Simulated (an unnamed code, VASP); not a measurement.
**Sr in VASP and in the unnamed code**

File INCAR:

```
ALGO = Normal
EDIFF = 1E-6
EDIFFG = -0.005
ENCUT = 600
GGA = PE
IBRION = 2
ISIF = 3
ISMEAR = -1
LASPH = T
LCHARG = F
LREAL = F
LWAVE = F
NELM = 80
NSW = 45
PREC = Accurate
SIGMA = 0.05
```

File KPOINTS:

```
k-points
0
Gamma
  12 12 12
```

File POSCAR:

```
Sr
1.0
    0.0000000000      3.0177222722      3.0177222722
    3.0177222722      0.0000000000      3.0177222722
    3.0177222722      3.0177222722      0.0000000000
Sr
1
Direct
    0.0000000000      0.0000000000      0.0000000000
```

Input for the unnamed code:

```yaml
crystal:
  lattice:
    - [0.0, 3.0177222722, 3.0177222722]
    - [3.0177222722, 0.0, 3.0177222722]
    - [3.0177222722, 3.0177222722, 0.0]
  atoms:
    - { symbol: Sr, position: [0.0, 0.0, 0.0] }
kpoints:
  mp_grid: { grid: [12, 12, 12] }
scf:
  occupations: { method: fermi_dirac, width: 0.05 }
hamiltonian:
  xc: pbe
  pseudopotentials: { kind: all_electron, lapw: { basis_error: 0.0005 } }
output:
  forces: true
  stress: true
  eigenvalues: true
  populations: true
relax:
  f_tol: 0.005
  max_steps: 25
  cell: {}
```

Alike in both runs: task relaxation of cell and atoms; functional PBE; k mesh 12 × 12 × 12; occupations fermi-dirac, width 0.05 eV; no spin polarisation.

|  | VASP | unnamed code |
| --- | --- | --- |
| version | VASP 6.6.1 | unnamed code |
| potentials or method | VASP PAW PBE potentials, release 64 (Sr_sv), cutoff 600 eV | all-electron LAPW, scalar-relativistic |

```tsv
	VASP	unnamed code	unnamed code less VASP
relaxed volume (Å³/atom)	54.88	54.96	+0.085
relaxed length of the cell vector where the two differ most in proportion (Å)	4.266	4.268	+0.0022
```

The unnamed code ran all-electron here, and VASP with PAW potentials.

Run times:

- unnamed code: 10 s of wall time on 1 thread of an Arm Neoverse N1, started by `dft run input.yaml --threads 1 --pin off --max-ram 3072MiB --backend cpu --events-out ev --progress --plain --runs-dir out`.

Each time is that of a single run on a shared host, so it is rough. The unnamed code's time covers its whole relaxation, of 2 steps. The unnamed code was a development build. These times show the scale of the cost.
